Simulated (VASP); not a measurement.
# CuAg2Cl6 (P1) in VASP: single point with PBE

Aim: the single point of CuAg2Cl6 with PBE.

Program: VASP 6.6.1. These are calculated values, not measurements. Logs are shortened: lines on timing, memory, paths and dates and some standing lists are left out, and cuts for length are marked.

### 1 The cell of the first run

The typed cell holds 9 atoms: a = 6.536 Å, b = 6.536 Å, c = 6.708 Å, α = 60.84°, β = 119.16°, γ = 120.00°.

### 2 Single point, PBE

INCAR reads:

```
SYSTEM = CuAg2Cl6
ALGO = Normal
EDIFF = 1E-6
ENCUT = 520
GGA = PE
ISIF = 2
ISMEAR = -1
ISYM = 0
KPAR = 2
LASPH = .TRUE.
LCHARG = .FALSE.
LREAL = .FALSE.
LWAVE = .FALSE.
NBANDS = 48
NELM = 60
PREC = Accurate
SIGMA = 0.1
```

KPOINTS reads:

```
k-points
0
G
  6 6 6
  0 0 0
```

POSCAR reads:

```
CuAg2Cl6
1.0
    6.5364670000      0.0000000000      0.0000000000
   -3.2682330000      5.6607520000      0.0000000000
   -3.2682330000      1.8869170000      5.5457500000
Cu Ag Cl
1 2 6
Direct
    0.5000000000      0.5000000000      0.5001000000
    0.7657000000      0.2343000000      0.2970000000
    0.2343000000      0.7657000000      0.7030000000
    0.3721700000      0.2683300000      0.2564100000
    0.7316700000      0.8474300000      0.2564100000
    0.1525700000      0.6278300000      0.2564100000
    0.6278300000      0.7316700000      0.7435900000
    0.2683300000      0.1525700000      0.7435900000
    0.8474300000      0.3721700000      0.7435900000
```

Potentials or basis: VASP PAW PBE potentials, release 64 (Cu, Ag, Cl).

Started as:

```console
$ cat potpaw_PBE.64/Cu/POTCAR potpaw_PBE.64/Ag/POTCAR potpaw_PBE.64/Cl/POTCAR > POTCAR
$ mpirun -np 2 vasp_std > vasp.out
```

OUTCAR:

```text
SYSTEM = CuAg2Cl6
   EDIFF = 1E-6
   ENCUT = 520
   GGA = PE
   ISIF = 2
   ISMEAR = -1
   ISYM = 0
   LASPH = .TRUE.
   LREAL = .FALSE.
   NELM = 60
   PREC = Accurate

 ion  position               nearest neighbor table
   1  0.500  0.500  0.500-   7 2.34   8 2.34   9 2.34   6 2.34   5 2.34   4 2.34
   2  0.766  0.234  0.297-   5 2.56   6 2.56   4 2.56
   3  0.234  0.766  0.703-   8 2.56   9 2.56   7 2.56
   4  0.372  0.268  0.256-   1 2.34   2 2.56
   5  0.732  0.847  0.256-   1 2.34   2 2.56
   6  0.153  0.628  0.256-   1 2.34   2 2.56
   7  0.628  0.732  0.744-   1 2.34   3 2.56
   8  0.268  0.153  0.744-   1 2.34   3 2.56
   9  0.847  0.372  0.744-   1 2.34   3 2.56

IMPORTANT INFORMATION: All symmetrisations will be switched off!
NOSYMM: (Re-)initialisation of all symmetry stuff for point group C_1.

----------------------------------------------------------------------------------------

                                     Primitive cell

  volume of cell :     205.2001

  direct lattice vectors                    reciprocal lattice vectors
     6.536467000  0.000000000  0.000000000     0.152987845  0.088327474  0.060106083
    -3.268233000  5.660752000  0.000000000     0.000000000  0.176654974 -0.060106077
    -3.268233000  1.886917000  5.545750000     0.000000000  0.000000000  0.180318262

  length of vectors
     6.536467000  6.536471537  6.707991187     0.186600548  0.186600430  0.180318262

  position of ions in fractional coordinates (direct lattice)
     0.500000000  0.500000000  0.500100000
     0.765700000  0.234300000  0.297000000
     0.234300000  0.765700000  0.703000000
     0.372170000  0.268330000  0.256410000
     0.731670000  0.847430000  0.256410000
     0.152570000  0.627830000  0.256410000
     0.627830000  0.731670000  0.743590000
     0.268330000  0.152570000  0.743590000
     0.847430000  0.372170000  0.743590000

  ion indices of the primitive-cell ions
   primitive index   ion index
                 1           1
                 2           2
                 3           3
                 4           4
                 5           5
                 6           6
                 7           7
                 8           8
                 9           9

----------------------------------------------------------------------------------------

 KPOINTS: k-points

Automatic generation of k-mesh.
 Grid dimensions read from file:
 generate k-points for:    6    6    6

 Generating k-lattice:

  Cartesian coordinates                     Fractional coordinates (reciprocal lattice)
     0.025497974  0.014721246  0.010017681     0.166666667  0.000000000  0.000000000
     0.000000000  0.029442496 -0.010017679     0.000000000  0.166666667  0.000000000
     0.000000000  0.000000000  0.030053044     0.000000000  0.000000000  0.166666667

  Length of vectors
     0.031100091  0.031100072  0.030053044

  Shift w.r.t. Gamma in fractional coordinates (k-lattice)
     0.000000000  0.000000000  0.000000000

 Subroutine IBZKPT returns following result:
 ===========================================

 Found    112 irreducible k-points:

 Following reciprocal coordinates:
            Coordinates               Weight
  0.000000  0.000000  0.000000      1.000000
  0.166667  0.000000  0.000000      2.000000
  0.166667 -0.166667 -0.166667      2.000000
  0.000000  0.166667 -0.000000      2.000000
  0.333333  0.000000 -0.000000      2.000000
  0.333333 -0.333333 -0.333333      2.000000
[... 16 lines left out ...]
  0.166667  0.500000  0.000000      2.000000
  0.166667  0.333333 -0.166667      2.000000
 [... further k-points ...]
   k-points           NKPTS =    112   k-points in BZ     NKDIM =    112   number of bands    NBANDS=     48
   number of dos      NEDOS =    301   number of ions     NIONS =      9
   total plane-waves  NPLWV = 125000
   dimension x,y,z NGX =    50 NGY =   50 NGZ =   50
   dimension x,y,z NGXF=   100 NGYF=  100 NGZF=  100
   ions per type =               1   2   6
   NGX,Y,Z   is equivalent  to a cutoff of  12.72, 12.72, 12.39 a.u.
   NGXF,Y,Z  is equivalent  to a cutoff of  25.43, 25.43, 24.78 a.u.
 SYSTEM =  CuAg2Cl6
   PREC   = accura    normal or accurate (medium, high low for compatibility)
   ISTART =      0    job   : 0-new  1-cont  2-samecut
   ICHARG =      2    charge: 1-file 2-atom 10-const
   ISPIN  =      1    spin polarized calculation?
   LNONCOLLINEAR =      F non collinear calculations
   LSORBIT =      F    spin-orbit coupling
   LASPH  =      T    aspherical Exc in radial PAW
   ENCUT  =  520.0 eV  38.22 Ry    6.18 a.u.  12.15 12.15 12.47*2*pi/ulx,y,z
   NELM   =     60;   NELMIN=  2; NELMDL= -5     # of ELM steps
   EDIFF  = 0.1E-05   stopping-criterion for ELM
   LREAL  =      F    real-space projection
   EDIFFG = 0.1E-04   stopping-criterion for IOM
   NSW    =      0    number of steps for IOM
   IBRION =     -1    ionic relax: 0-MD 1-quasi-New 2-CG
   NFREE  =      0    steps in history (QN), initial steepest desc. (CG)
   ISIF   =      2    stress and relaxation
   ISYM   =      0    0-nonsym 1-usesym 2-fastsym
   POTIM  = 0.5000    time-step for ionic-motion
   TEBEG  =    0.0;   TEEND  =   0.0 temperature during run
   PSTRESS=    0.0 pullay stress
   NELECT =      75.0000    total number of electrons
   NUPDOWN=      -1.0000    fix difference up-down
   EMIN   =  10.00;   EMAX   =-10.00  energy-range for DOS
   EFERMI =   0.00;   METHOD = LEGACY
   ISMEAR =    -1;   SIGMA  =   0.10  broadening in eV -4-tet -1-fermi 0-gaus
   EFERMI_NEDOS =   21; number of points for ismear=-14 and -15
   IALGO  =     38    algorithm
   IMIX   =      4    mixing-type and parameters
     AMIX     =   0.40;   BMIX     =  1.00
     AMIX_MAG =   1.60;   BMIX_MAG =  1.00
  volume/ion in A,a.u.               =      22.80       153.86
  Fermi-wavevector in a.u.,A,eV,Ry     =   1.170495  2.211914 18.640766  1.370058
  Thomas-Fermi vector in A             =   2.306952
   LORBIT       =      0    0 simple, 1 ext, 2 COOP (PROOUT), +10 PAW based schemes
   GGA     = PE    functional components
   LHFCALC =     F    Hartree Fock is set to
   AEXX    =    0.0000 exact exchange contribution
   IVDW    =     0    specifies the selected vdW correction
   LEPSILON=     F    determine dielectric tensor
   LRPA    =     F    only Hartree local field effects (RPA)
 non-spin polarized calculation
  energy-cutoff  :      520.00
  volume of cell :      205.20
 maximum number of plane-waves:      5553
 NGX is ok and might be reduce to    50

 number of electron      75.0000002 magnetization

 Free energy of the ion-electron system (eV)
  ---------------------------------------------------
  ext. energy  EPLUGINS =         0.00000000
  ---------------------------------------------------
  free energy    TOTEN  =       -22.73606990 eV

  energy without entropy =      -22.42234725  energy(sigma->0) =      -22.57920857

 E-fermi :   1.6260     XC(G=0):  -9.2017

 val. band max:        1.6162708240   @ k =   0.3333   0.3333   0.5000
 cond. band min:       1.6339839170   @ k =   0.3333  -0.3333   0.5000
 fundamental gap:      0.0177130930
 Fermi energy:         1.6259796108

 k-point     1 :       0.0000    0.0000    0.0000
  band No.  band energies     occupation
      1     -13.0252      2.00000
      2     -12.1856      2.00000
      3     -12.1851      2.00000
      4     -12.1573      2.00000
      5     -12.0083      2.00000
      6     -12.0078      2.00000
[... 40 lines left out ...]
     47      10.8639      0.00000
     48      10.8983      0.00000

 k-point     2 :       0.1667    0.0000    0.0000
  band No.  band energies     occupation
      1     -12.9834      2.00000
      2     -12.2310      2.00000
      3     -12.1822      2.00000
      4     -12.1534      2.00000
      5     -12.0224      2.00000
      6     -12.0091      2.00000
[... 40 lines left out ...]
     47      10.7549      0.00000
     48      10.9600      0.00000

 k-point     3 :       0.1667   -0.1667   -0.1667
  band No.  band energies     occupation
      1     -12.9834      2.00000
      2     -12.2308      2.00000
      3     -12.1824      2.00000
      4     -12.1534      2.00000
      5     -12.0228      2.00000
      6     -12.0087      2.00000
[... 40 lines left out ...]
     47      10.7551      0.00000
     48      10.9595      0.00000

 k-point     4 :       0.0000    0.1667   -0.0000
  band No.  band energies     occupation
      1     -12.9834      2.00000
      2     -12.2309      2.00000
      3     -12.1825      2.00000
      4     -12.1531      2.00000
      5     -12.0228      2.00000
      6     -12.0088      2.00000
[... 958 lines left out ...]
     47      10.3716      0.00000
     48      10.5078      0.00000

 k-point    23 :       0.1667    0.5000    0.0000
  band No.  band energies     occupation
      1     -12.7901      2.00000
      2     -12.3963      2.00000
      3     -12.1907      2.00000
      4     -12.1676      2.00000
      5     -12.0791      2.00000
      6     -12.0001      2.00000
[... 40 lines left out ...]
     47      10.3543      0.00000
     48      10.5380      0.00000

 k-point    24 :       0.1667    0.3333   -0.1667
  band No.  band energies     occupation
      1     -12.7909      2.00000
      2     -12.3933      2.00000
      3     -12.2039      2.00000
      4     -12.1570      2.00000
      5     -12.0713      2.00000
      6     -12.0074      2.00000
[... 40 lines left out ...]
     47      10.3716      0.00000
     48      10.5074      0.00000

 [... further k-points ...]
[... 5 lines left out ...]
  --------------------------------------------------------------------------------------
  -------------------------------------------------------------------------------------
  Total       -0.8110858     -0.8066582      1.0681024     -0.0002887     -0.0008011     -0.0002498
  in kB       -6.3328603     -6.2982900      8.3396148     -0.0022544     -0.0062551     -0.0019505
  external PRESSURE =      -1.4305118 kB  Pullay stress =       0.0000000 kB

 VOLUME and BASIS-vectors are now :
 -----------------------------------------------------------------------------
  energy-cutoff  :      520.00
  volume of cell :      205.20
      direct lattice vectors                 reciprocal lattice vectors
     6.536467000  0.000000000  0.000000000     0.152987845  0.088327474  0.060106083
    -3.268233000  5.660752000  0.000000000     0.000000000  0.176654974 -0.060106077
    -3.268233000  1.886917000  5.545750000     0.000000000  0.000000000  0.180318262

 POSITION                                       TOTAL-FORCE (eV/Angst)
 -----------------------------------------------------------------------------------
     -0.00033      3.77402      2.77343         0.002932     -0.001694     -0.004694
      3.26856      1.88673      1.64709        -0.001127      0.000465      0.034741
     -3.26856      5.66094      3.89866         0.000650     -0.000563     -0.034882
      0.71770      2.00277      1.42199         0.294706     -0.056557     -0.001546
      1.17493      5.28092      1.42199        -0.097534      0.283271     -0.002183
     -1.89263      4.03781      1.42199        -0.197582     -0.225944     -0.002571
     -0.71770      5.54490      4.12376        -0.295492      0.059051      0.003969
     -1.17493      2.26675      4.12376         0.095944     -0.284132      0.003989
      1.89263      3.50985      4.12376         0.197502      0.226103      0.003177
 -----------------------------------------------------------------------------------
    total drift:                                0.000003      0.000006      0.000004

  FREE ENERGIE OF THE ION-ELECTRON SYSTEM (eV)
  ---------------------------------------------------
  free  energy   TOTEN  =       -22.7360698966 eV

  energy  without entropy=      -22.4223472534  energy(sigma->0) =      -22.57920857
```

Wall time 14 min (2 MPI ranks of AMD EPYC 9R45 (Zen 5), shared host); peak memory 0.96 GiB.

Results:

```
Free energy            : -22.7361 eV
Pressure               : -0.1 GPa
Largest force          : 0.301 eV/Å
Band gap on the k mesh : zero (an odd number of electrons rules out a gap without spin polarisation)
```

Forces in eV/Å, atoms in the order of the input:
```
Cu   0.003 -0.002 -0.005
Ag  -0.001  0.000  0.035
Ag   0.001 -0.001 -0.035
Cl   0.295 -0.057 -0.002
Cl  -0.098  0.283 -0.002
Cl  -0.198 -0.226 -0.003
Cl  -0.295  0.059  0.004
Cl   0.096 -0.284  0.004
Cl   0.198  0.226  0.003
```

Caveat: an odd number of electrons without spin polarisation forces a metal; a magnetic or distorted state may lie lower. With open d or f shells a metallic result of PBE can be an artefact of self-interaction; +U or a hybrid may open a gap.
